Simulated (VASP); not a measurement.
A run of VASP 6.6.1:

Contents of INCAR:

```
SYSTEM = HfB2
PREC = Accurate
ENCUT = 420
EDIFF = 1E-8
ISMEAR = -1
SIGMA = 0.05
LREAL = .FALSE.
LASPH = .TRUE.
NELM = 120
ALGO = Normal
ISIF = 2
LWAVE = .FALSE.
LCHARG = .FALSE.
GGA = PS
LEFG = .TRUE.
NBANDS = 15
GGA_COMPAT = .FALSE.
```

KPOINTS

```
Automatic mesh
0
G
  13 13 11
  0 0 0
```

POSCAR

```
HfB2
1.0
    3.0458000975      0.0000000000      0.0000000000
   -1.5229000488      2.6377402592      0.0000000000
    0.0000000000      0.0000000000      3.4800000000
Hf B
1 2
Direct
    0.0000000000      0.0000000000      0.0000000000
    0.3333333333      0.6666666667      0.5000000000
    0.6666666667      0.3333333333      0.5000000000
```

Potentials or basis: VASP PAW PBE potentials, release 64 (Hf_pv, B).

Launch:

```sh
$ cat potpaw_PBE.64/Hf_pv/POTCAR potpaw_PBE.64/B/POTCAR > POTCAR
$ mpirun -np 1 vasp_std > vasp.out
```

Hardware: 1 thread of Intel Xeon 8481C, with other jobs on the host.

**Question.** Estimate the wall time of this run.

**Answer.** It took 33 s on 1 thread of Intel Xeon 8481C, on a shared host, peak memory 0.16 GiB. Counts: scf iterations 16, k points 126.
